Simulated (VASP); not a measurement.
# In2S (P4/mmm) in VASP: relaxation of cell and atoms with PBE

Aim: the relaxation of cell and atoms of In2S with PBE.

Program: VASP 6.6.1. These are calculated values, not measurements. Logs are shortened: lines on timing, memory, paths and dates and some standing lists are left out, and cuts for length are marked.

**1. The cell of the first run**

The structure is tetragonal, space group P4/mmm (No. 123). The conventional cell has a = 3.421 Å, b = 3.421 Å, c = 7.824 Å, α = 90.00°, β = 90.00°, γ = 90.00°. Within 3.5 Å of In (site symmetry 4mm) lie 1 S at 2.57 Å and 5 In at 2.68 to 3.42 Å. S (site symmetry 4/mmm) has 2 In at 2.57 Å and 4 S at 3.42 Å within 3.5 Å.

The cell was generated, and may not be a known phase.

**2. Relaxation of cell and atoms, PBE**

The input, INCAR:

```
SYSTEM = In2S
  ALGO = Normal
  EDIFF = 1E-7
  EDIFFG = -0.08
  ENCUT = 500
  GGA = PE
  GGA_COMPAT = .False.
  IBRION = 2
  ISIF = 3
  ISMEAR = 0
  LASPH = .True.
  LCHARG = .False.
  LREAL = .False.
  LWAVE = .False.
  NELM = 120
  NELMIN = 4
  NSW = 36
  PREC = Accurate
  SIGMA = 0.15
```

The input, KPOINTS:

```
k-points
0
Gamma
  4 4 2
  0 0 0
```

The input, POSCAR:

```
In2S
1.0
    3.4205228500      0.0000000000      0.0000000000
    0.0000000000      3.4205228500      0.0000000000
    0.0000000000      0.0000000000      7.8240505900
In S
2 1
Direct
    0.0000000000      0.0000000000      0.6712368800
    0.0000000000      0.0000000000      0.3287631200
    0.0000000000      0.0000000000      0.0000000000
```

Potentials or basis: VASP PAW PBE potentials, release 64 (In_d, S).

Launch:

```
$ cat potpaw_PBE.64/In_d/POTCAR potpaw_PBE.64/S/POTCAR > POTCAR
$ mpirun -np 1 vasp_std > vasp.out
```

OUTCAR:

```text
SYSTEM = In2S
   EDIFF = 1E-7
   EDIFFG = -0.08
   ENCUT = 500
   GGA = PE
   IBRION = 2
   ISIF = 3
   ISMEAR = 0
   LASPH = .True.
   LREAL = .False.
   NELM = 120
   NELMIN = 4
   NSW = 36
   PREC = Accurate

 ion  position               nearest neighbor table
   1  0.000  0.000  0.671-   3 2.57   2 2.68
   2  0.000  0.000  0.329-   3 2.57   1 2.68
   3  0.000  0.000  0.000-   1 2.57   2 2.57

  LATTYP: Found a simple tetragonal cell.
 ALAT       =     3.4205228500
 C/A-ratio  =     2.2873843950

  Lattice vectors:

 A1 = (   3.4205228500,   0.0000000000,   0.0000000000)
 A2 = (   0.0000000000,   3.4205228500,   0.0000000000)
 A3 = (   0.0000000000,   0.0000000000,   7.8240505900)

Analysis of symmetry for initial positions (statically):
=====================================================================
 Subroutine PRICEL returns:
 Original cell was already a primitive cell.

 Routine SETGRP: Setting up the symmetry group for a
 simple tetragonal supercell.

 Subroutine GETGRP returns: Found 16 space group operations
 (whereof 16 operations were pure point group operations)
 out of a pool of 16 trial point group operations.

The static configuration has the point symmetry D_4h.

Analysis of symmetry for dynamics (positions and initial velocities):
=====================================================================
 Subroutine PRICEL returns:
 Original cell was already a primitive cell.

 Routine SETGRP: Setting up the symmetry group for a
 simple tetragonal supercell.

 Subroutine GETGRP returns: Found 16 space group operations
 (whereof 16 operations were pure point group operations)
 out of a pool of 16 trial point group operations.

The dynamic configuration has the point symmetry D_4h.

 Subroutine INISYM returns: Found 16 space group operations
 (whereof 16 operations are pure point group operations),
 and found     1 'primitive' translations

----------------------------------------------------------------------------------------

                                     Primitive cell

  volume of cell :      91.5412

  direct lattice vectors                    reciprocal lattice vectors
     3.420522850  0.000000000  0.000000000     0.292352966  0.000000000  0.000000000
     0.000000000  3.420522850  0.000000000     0.000000000  0.292352966  0.000000000
     0.000000000  0.000000000  7.824050590     0.000000000  0.000000000  0.127811035

  length of vectors
     3.420522850  3.420522850  7.824050590     0.292352966  0.292352966  0.127811035

  position of ions in fractional coordinates (direct lattice)
     0.000000000  0.000000000  0.671236880
     0.000000000  0.000000000  0.328763120
     0.000000000  0.000000000  0.000000000

  ion indices of the primitive-cell ions
   primitive index   ion index
                 1           1
                 2           2
                 3           3

----------------------------------------------------------------------------------------

 KPOINTS: k-points

Automatic generation of k-mesh.
 Grid dimensions read from file:
 generate k-points for:    4    4    2

 Generating k-lattice:

  Cartesian coordinates                     Fractional coordinates (reciprocal lattice)
     0.073088241  0.000000000  0.000000000     0.250000000  0.000000000  0.000000000
     0.000000000  0.073088241  0.000000000     0.000000000  0.250000000  0.000000000
     0.000000000  0.000000000  0.063905517     0.000000000  0.000000000  0.500000000

  Length of vectors
     0.073088241  0.073088241  0.063905517

  Shift w.r.t. Gamma in fractional coordinates (k-lattice)
     0.000000000  0.000000000  0.000000000

 Subroutine IBZKPT returns following result:
 ===========================================

 Found     12 irreducible k-points:

 Following reciprocal coordinates:
            Coordinates               Weight
  0.000000  0.000000  0.000000      1.000000
  0.250000  0.000000  0.000000      4.000000
  0.500000  0.000000  0.000000      2.000000
  0.250000  0.250000  0.000000      4.000000
  0.500000  0.250000  0.000000      4.000000
  0.500000  0.500000  0.000000      1.000000
  0.000000  0.000000  0.500000      1.000000
  0.250000  0.000000  0.500000      4.000000
  0.500000  0.000000  0.500000      2.000000
  0.250000  0.250000  0.500000      4.000000
  0.500000  0.250000  0.500000      4.000000
  0.500000  0.500000  0.500000      1.000000
   k-points           NKPTS =     12   k-points in BZ     NKDIM =     12   number of bands    NBANDS=     20
   number of dos      NEDOS =    301   number of ions     NIONS =      3
   total plane-waves  NPLWV =  47040
   dimension x,y,z NGX =    28 NGY =   28 NGZ =   60
   dimension x,y,z NGXF=    56 NGYF=   56 NGZF=  120
   ions per type =               2   1
   NGX,Y,Z   is equivalent  to a cutoff of  13.61, 13.61, 12.75 a.u.
   NGXF,Y,Z  is equivalent  to a cutoff of  27.22, 27.22, 25.50 a.u.
 SYSTEM =  In2S
   PREC   = accura    normal or accurate (medium, high low for compatibility)
   ISTART =      0    job   : 0-new  1-cont  2-samecut
   ICHARG =      2    charge: 1-file 2-atom 10-const
   ISPIN  =      1    spin polarized calculation?
   LNONCOLLINEAR =      F non collinear calculations
   LSORBIT =      F    spin-orbit coupling
   LASPH  =      T    aspherical Exc in radial PAW
   ENCUT  =  500.0 eV  36.75 Ry    6.06 a.u.   6.24  6.24 14.27*2*pi/ulx,y,z
   NELM   =    120;   NELMIN=  4; NELMDL= -5     # of ELM steps
   EDIFF  = 0.1E-06   stopping-criterion for ELM
   LREAL  =      F    real-space projection
   EDIFFG = -.8E-01   stopping-criterion for IOM
   NSW    =     36    number of steps for IOM
   IBRION =      2    ionic relax: 0-MD 1-quasi-New 2-CG
   NFREE  =      1    steps in history (QN), initial steepest desc. (CG)
   ISIF   =      3    stress and relaxation
   ISYM   =      2    0-nonsym 1-usesym 2-fastsym
   POTIM  = 0.5000    time-step for ionic-motion
   TEBEG  =    0.0;   TEEND  =   0.0 temperature during run
   PSTRESS=    0.0 pullay stress
   NELECT =      32.0000    total number of electrons
   NUPDOWN=      -1.0000    fix difference up-down
   EMIN   =  10.00;   EMAX   =-10.00  energy-range for DOS
   EFERMI =   0.00;   METHOD = LEGACY
   ISMEAR =     0;   SIGMA  =   0.15  broadening in eV -4-tet -1-fermi 0-gaus
   EFERMI_NEDOS =   21; number of points for ismear=-14 and -15
   IALGO  =     38    algorithm
   IMIX   =      4    mixing-type and parameters
     AMIX     =   0.40;   BMIX     =  1.00
     AMIX_MAG =   1.60;   BMIX_MAG =  1.00
  volume/ion in A,a.u.               =      30.51       205.92
  Fermi-wavevector in a.u.,A,eV,Ry     =   1.153239  2.179305 18.095203  1.329960
  Thomas-Fermi vector in A             =   2.289884
   LORBIT       =      0    0 simple, 1 ext, 2 COOP (PROOUT), +10 PAW based schemes
   GGA     = PE    functional components
   LHFCALC =     F    Hartree Fock is set to
   AEXX    =    0.0000 exact exchange contribution
   IVDW    =     0    specifies the selected vdW correction
   LEPSILON=     F    determine dielectric tensor
   LRPA    =     F    only Hartree local field effects (RPA)
 conjugate gradient relaxation of ions
 non-spin polarized calculation
 Gauss-broadening in eV      SIGMA  =   0.15
  energy-cutoff  :      500.00
  volume of cell :       91.54
 maximum number of plane-waves:      2352
 NGX is ok and might be reduce to    28

--------------------------------------- Ionic step        1  -------------------------------------------

 number of electron      31.9999991 magnetization

 Free energy of the ion-electron system (eV)
  ---------------------------------------------------
  ext. energy  EPLUGINS =         0.00000000
  ---------------------------------------------------
  free energy    TOTEN  =        -8.26625704 eV

  energy without entropy =       -8.22908620  energy(sigma->0) =       -8.24767162

------------------------ aborting loop because EDIFF is reached ----------------------------------------

  FORCE on cell =-STRESS in cart. coord.  units (eV):
  Direction    XX          YY          ZZ          XY          YZ          ZX
  --------------------------------------------------------------------------------------
  -------------------------------------------------------------------------------------
  Total       -2.1250673     -2.1250673      3.6380604      0.0000000     -0.0000000      0.0000000
  in kB      -37.1934642    -37.1934642     63.6742511      0.0000000     -0.0000000      0.0000000
  external PRESSURE =      -3.5708924 kB  Pullay stress =       0.0000000 kB
[... 59 lines left out ...]
  energy  without entropy=       -8.6831815772  energy(sigma->0) =       -8.69974563

--------------------------------------- Ionic step        3  -------------------------------------------

 number of electron      31.9999994 magnetization

 E-fermi :   4.3791     XC(G=0):  -9.0533

 val. band max:        4.2916762010   @ k =   0.5000   0.0000   0.0000
 cond. band min:       4.4227645267   @ k =   0.0000   0.0000   0.0000
 fundamental gap:      0.1310883257
 Fermi energy:         4.3790758394

 k-point     1 :       0.0000    0.0000    0.0000
  band No.  band energies     occupation
      1     -10.3240      2.00000
      2     -10.2643      2.00000
      3     -10.2514      2.00000
      4     -10.0470      2.00000
      5      -9.9001      2.00000
      6      -9.9001      2.00000
[... 12 lines left out ...]
     19      11.6654      0.00000
[... 282 lines left out ...]
  FREE ENERGIE OF THE ION-ELECTRON SYSTEM (eV)
  ---------------------------------------------------
  free  energy   TOTEN  =        -8.8718240937 eV

  energy  without entropy=       -8.8518440382  energy(sigma->0) =       -8.86183407

[... ionic steps 4 to 14 ...]

--------------------------------------- Ionic step       15  -------------------------------------------

 number of electron      32.0000004 magnetization

------------------------ aborting loop because EDIFF is reached ----------------------------------------

  FORCE on cell =-STRESS in cart. coord.  units (eV):
  Direction    XX          YY          ZZ          XY          YZ          ZX
  --------------------------------------------------------------------------------------
  -------------------------------------------------------------------------------------
  Total       -0.3873786     -0.3873786      0.7970770      0.0000000      0.0000000     -0.0000000
  in kB       -7.9620972     -7.9620972     16.3829501      0.0000000      0.0000000     -0.0000000
  external PRESSURE =       0.1529185 kB  Pullay stress =       0.0000000 kB
[... 59 lines left out ...]
  energy  without entropy=       -9.2075064193  energy(sigma->0) =       -9.21192620

--------------------------------------- Ionic step       17  -------------------------------------------

 number of electron      31.9999997 magnetization

 Free energy of the ion-electron system (eV)
  ---------------------------------------------------
  ext. energy  EPLUGINS =         0.00000000
  ---------------------------------------------------
  free energy    TOTEN  =        -9.22136338 eV

  energy without entropy =       -9.21182693  energy(sigma->0) =       -9.21659516

 E-fermi :   5.7470     XC(G=0):  -9.7323

 val. band max:        5.6739948895   @ k =   0.5000   0.2500   0.5000
 cond. band min:       6.0118801809   @ k =   0.2500   0.0000   0.0000
 fundamental gap:      0.3378852914
 Fermi energy:         5.7470403258

 k-point     1 :       0.0000    0.0000    0.0000
  band No.  band energies     occupation
      1      -9.1404      2.00000
      2      -9.1340      2.00000
      3      -9.0609      2.00000
      4      -8.8421      2.00000
      5      -8.4105      2.00000
      6      -8.4105      2.00000
[... 12 lines left out ...]
     19      13.9946      0.00000
[... 282 lines left out ...]
  FREE ENERGIE OF THE ION-ELECTRON SYSTEM (eV)
  ---------------------------------------------------
  free  energy   TOTEN  =        -9.2213633793 eV

  energy  without entropy=       -9.2118269348  energy(sigma->0) =       -9.21659516

 reached required accuracy - stopping structural energy minimisation
```

Wall time 6.5 min (1 thread of Intel Xeon (Emerald Rapids), shared host); peak memory 0.22 GiB.

What came out:

```yaml
Free_energy: -9.2214 eV
Relaxed_volume: 25.63 Å³/atom
Relaxed_cell: a = 2.950 Å, b = 2.950 Å, c = 8.833 Å, α = 90.00°, β = 90.00°, γ = 90.00°
Space_group_after_relaxing_to_0.1_Å: P4/mmm (No. 123)
Energy_gained_by_relaxing: 318.4 meV/atom
Ionic_steps: 17
Pressure_after_relaxing: 0.0 GPa
Largest_force_after_relaxing: 0.010 eV/Å
Band_gap_on_the_k_mesh: zero (bands 16 and 17 overlap by 2.52 eV)
```

Forces in eV/Å, atoms in the order of the input:
```
In   0.000  0.000 -0.010
In   0.000  0.000  0.010
S    0.000  0.000  0.000
```

Step by step:
| step | energy change (eV) | largest force (eV/Å) | pressure (GPa) | volume (Å³) |
| --- | --- | --- | --- | --- |
| 1 | 0.0000 | 1.8749 | -0.36 | 91.54 |
| 2 | -0.4501 | 0.4914 | -3.60 | 90.39 |
| 3 | -0.6056 | 0.1029 | -3.74 | 89.44 |
| 4 | -0.8142 | 0.0714 | -3.36 | 87.03 |
| 5 | -0.5048 | 0.3798 | 4.27 | 80.42 |
| 6 | -0.8581 | 0.0671 | -2.98 | 86.15 |
| 7 | -0.8688 | 0.1531 | -1.95 | 84.71 |
| 8 | -0.8712 | 0.0977 | -2.63 | 85.57 |
| 9 | -0.8893 | 0.4226 | 2.27 | 77.05 |
| 10 | -0.9172 | 0.1868 | -0.23 | 80.52 |
| 11 | -0.9237 | 0.2033 | -0.23 | 80.11 |
| 12 | -0.9387 | 0.2443 | -0.12 | 78.87 |
| 13 | -0.9284 | 0.2476 | 0.47 | 76.36 |
| 14 | -0.9417 | 0.2734 | 0.05 | 78.07 |
| 15 | -0.9442 | 0.2472 | 0.02 | 77.95 |
| 16 | -0.9501 | 0.1682 | -0.02 | 77.59 |
| 17 | -0.9551 | 0.0095 | -0.05 | 76.88 |

Final structure:
```
In S
1.0
     2.95023    0.00000    0.00000
     0.00000    2.95023    0.00000
     0.00000    0.00000    8.83288
In S
2 1
Direct
  0.00000 0.00000 0.69826
  0.00000 0.00000 0.30174
  0.00000 0.00000 0.00000
```

Caveat: the k points lie up to 0.53 Å⁻¹ apart in the final cell, too coarse for converged energies and pressures of a metal; the volume moved by over 15 % at a fixed basis, so the end points are rough; spin-orbit coupling is left out, which moves the levels of the heavy elements.

The gap in the log of VASP goes by the Fermi energy; the results here count the filled bands.